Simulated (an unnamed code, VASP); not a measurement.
**ScAl3: VASP beside the unnamed code**

```
Sc Al
1.0
     4.02152    0.00000    0.00000
     0.00000    4.02152    0.00000
     0.00000    0.00000    4.02152
Sc Al
1 3
Cartesian
  0.0000 0.0000 0.0000
  2.0108 0.0000 2.0108
  0.0000 2.0108 2.0108
  2.0108 2.0108 0.0000
```

Alike in both runs: task single point; functional PBE; k mesh 10 × 10 × 10; occupations gaussian, width 0.1 eV; no spin polarisation.

|  | VASP | unnamed code |
| --- | --- | --- |
| version | VASP 6.6.1 | unnamed code |
| potentials or method | VASP PAW PBE potentials, release 64 (Sc_sv, Al) | scalar-relativistic, plane waves, PAW |
| plane-wave cutoff (eV) | 520 | 420 |
| valence electrons in the cell | 20 | 20 |

|  | VASP | unnamed code | unnamed code less VASP |
| --- | --- | --- | --- |
| gap on the k mesh at the Fermi level (eV) | none | none | - |
| pressure (GPa) | 6.1 | 6.1 | -0.02 |

A gap of «none» marks a metal or a gap that the smearing closes.

Run times:

|  | VASP | unnamed code |
| --- | --- | --- |
| wall time | not given | 3 s |
| run on | 1 core | 1 thread |
| processor | Intel Xeon Platinum 8259CL (Skylake/Cascade Lake) | AMD EPYC 7R43 (Zen 3) |
| launch command | `mpirun -np 1 vasp_std > vasp.out` | `dft run input.yaml --threads 1 --pin off --max-ram 2560MiB --backend cpu --events-out ev --progress --plain --runs-dir out` |

Each time is that of a single run on a shared host, so it is rough. A run may also have computed things that aren't shown. The unnamed code was a development build. These times show the scale of the cost.
